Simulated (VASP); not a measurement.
Set up this calculation in VASP 6.6.1, as the native input.

```
Task                   : single point
Functional             : PBEsol
Potentials or basis    : VASP PAW PBE potentials, release 64 (Si)
Cutoff                 : 520 eV
k mesh                 : 12 × 12 × 12
Occupations            : gaussian, width 0.03 eV
Spin                   : no spin polarisation
Dipole correction      : no
Further INCAR settings : ALGO = Normal; EDIFF = 1e-06; NBANDS = 16
```

The structure of Si lies in POSCAR:

```
Si
1.0
   -3.2194995248      3.2194995248      2.0975039404
    3.2194995248     -3.2194995248      2.0975039404
    3.2194995248      3.2194995248     -2.0975039404
Si
4
Direct
    0.1787304307      0.1787304307      0.3574608614
    0.8212695693      0.8212695693      0.6425391386
    0.1787304307      0.8212695693      0.0000000000
    0.8212695693      0.1787304307      0.0000000000
```

These files were run (other wordings do the same):

INCAR

```
SYSTEM = Si
ALGO = Normal ; EDIFF = 1E-6
ENCUT = 520 ; GGA = PS
ISIF = 2 ; ISMEAR = 0
LASPH = .True. ; LCHARG = .False.
LREAL = .False. ; LWAVE = .False.
NBANDS = 16 ; NELM = 100
PREC = Accurate ; SIGMA = 0.03
```

KPOINTS

```
k-points
0
Gamma
  12 12 12
  0 0 0
```

Potentials or basis: VASP PAW PBE potentials, release 64 (Si).

Command:

```bash
$ cat potpaw_PBE.64/Si/POTCAR > POTCAR
$ mpirun -np 1 vasp_std > vasp.out
```

Results of the run:

The pressure is -1.2 GPa, the largest force is 1.374 eV/Å and the band gap on the k mesh is zero (bands 8 and 9 overlap by 0.34 eV).

Caveat: the stress differs along the axes, from -13 to 5 GPa; semilocal functionals underestimate gaps, and a narrow one can read as zero; the PAW data sets were made with another functional, which shifts forces and pressure a little.

Run time: 5.5 min on 1 thread of Intel Xeon 8259CL, with other jobs on the host, peak memory 0.34 GiB.
